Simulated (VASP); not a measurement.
Set up this calculation in VASP 6.6.1, as the native input.

```
Task                   : single point
Functional             : PBE
Potentials or basis    : VASP PAW PBE potentials, release 64 (Al, O)
Cutoff                 : 600 eV
k mesh                 : 1 × 1 × 1
Occupations            : gaussian, width 0.1 eV
Spin                   : no spin polarisation
Dipole correction      : no
Further INCAR settings : LREAL = Auto; ALGO = Normal; EDIFF = 1e-06; NBANDS = 210; ISYM = 0
```

The structure of Al4O5 lies in POSCAR:

```
Al4O5
1.0
    9.2837100000      0.0000000000      0.0000000000
    0.0000000000      9.2837100000      0.0000000000
    0.0000000000      0.0000000000      9.2837100000
Al O
32 40
Direct
    0.2092526088      0.1559473191      0.5866040223
    0.7061840314      0.0632741051      0.3578502362
    0.4432749760     -0.0383218323      0.5762762252
    0.1125568564      0.4880635754      0.5461821721
    0.2120954373      0.2871604233      0.8409667596
    0.4557411973     -0.0836701440      0.2651935309
    1.1290859026      0.2271991954      0.3203990944
    0.9030120084      0.6605255565      0.6792747031
    0.7563254448      0.0913535383      0.6942958404
    0.1507912378      0.8665561320      0.7465097931
    0.5415327608      0.7836202130     -0.0235429173
    0.7084586259      1.0488335881      0.0318824310
    0.3409070310      0.6312932295      0.4060424388
    0.7919188913      0.3499658139      0.4900431481
    0.2261424841      0.4685296394      0.1548351280
    0.6685343040      0.5702728817      0.8457988623
    0.4800772815      0.1435788969     -0.1102832552
    0.1031611166      0.5987514039      0.9185136307
    0.4755428818      0.2747415592      0.3161775151
    0.9245825048      0.3340278409      0.8292629800
    0.8990531985      0.8396654103      0.9093333203
    0.1746198077      1.0345725805      1.0392495081
    0.5822313457      0.5903179659      0.2382801240
    0.9056460709      0.2391794003      0.1497019667
    0.9011846860      0.8566457157      0.4916854348
   -0.0247457120      0.5594024138      0.2829688689
    0.3819516250      0.6440850232      0.7359450489
    0.4792883606      0.2792008971      0.6334065480
   -0.1335800548      0.8023466444      0.1664137921
    0.6462549695      0.7299087698      0.5430609276
    0.1653115213     -0.0972023331      0.3287900450
    0.6522783548      0.3117440412      1.0304778253
    0.5361956387      0.1036036098      0.2520596789
   -0.1812898160      0.2275476860      1.3369177147
   -0.0878378571      0.5018175314      0.4724138744
    0.3744822848      0.5699553563      0.2250580849
    0.8189869284      0.0251235712      0.5265450489
    0.0783459454      0.9523225934     -0.1029618497
    0.8215305439      0.2718149370      0.6707780267
    0.5418616750     -0.2276546062      0.1650843011
    0.5436945324      0.6228057281      0.4236555952
    0.0574710107      0.1181420986      0.1635300103
    0.4859362653      0.6104611050     -0.1054512179
    0.5316757832      0.9713184810     -0.0322695608
    1.0805204764      0.6118957189      1.1104503893
    0.3881958140      0.1609044275      0.4973115224
    0.5881365873      0.3975702711      0.1908247039
    0.5603815464      1.0914413138      0.6983472062
    0.1295006917      0.0593374730      0.4285984840
    0.0246333670      0.5091257124      0.7341664766
    0.1236047104      0.3067077601      0.4992721860
    0.7644576346      0.4266981028      0.9193533082
    0.4944693610      0.7868517137      0.6633430662
    0.7158955134      0.7396431312      0.9189928764
    0.7930087755      0.6286500319      0.2284207523
    0.5800776622     -0.0774659772      0.4364843355
    0.1484191141      0.5840805247      0.3803548715
    0.5958968309      0.3260689467      0.4792377914
    0.3277342515      0.8312174391      0.4092497202
    0.2329653242      0.7165924246      0.8299004937
    0.2753140413     -0.0639443901      0.1708448747
    0.2976966887      0.1517749589     -0.0473338201
    0.7183873643      0.5823828822      0.6659408319
    0.8035115100      0.0138456585      0.8597065856
    0.2755346486     -0.0145691598      0.6720257249
    0.2951391115      0.3021370344      0.2500268632
    0.2254230710      0.4448955606     -0.0447984283
    1.0474587674     -0.2070179650      0.6013415248
    1.0283972471      0.3764246741      1.2229753635
    0.7660535186     -0.0345840572      0.2015834107
    0.9891853872      0.8223702647      0.3205731644
    0.3045389784      0.5503123481      0.5894482423
```

These files were run (other wordings do the same):

INCAR

```
PREC = Accurate ; ENCUT = 600
EDIFF = 1E-6 ; ISMEAR = 0
SIGMA = 0.1 ; LREAL = Auto
LASPH = True ; NELM = 120
ALGO = Normal ; ISIF = 2
LWAVE = False ; LCHARG = False
GGA = PE ; ISYM = 0
NBANDS = 210 ; GGA_COMPAT = False
```

KPOINTS

```
regular mesh
0
Gamma
  1 1 1
```

Potentials or basis: VASP PAW PBE potentials, release 64 (Al, O).

Launch:

```sh
$ cat potpaw_PBE.64/Al/POTCAR potpaw_PBE.64/O/POTCAR > POTCAR
$ mpirun -np 1 vasp_gam > vasp.out
```

Results of the run:

```json
{
 "Pressure": "3.4 GPa",
 "Largest force": "0.059 eV/Å",
 "Band gap on the k mesh": "1.58 eV"
}
```

Caveat: the k points lie up to 0.68 Å⁻¹ apart.

Wall time 6.8 min on 1 thread of Oxide Virtual Turin-like Processor (shared host), peak memory 0.9 GiB.
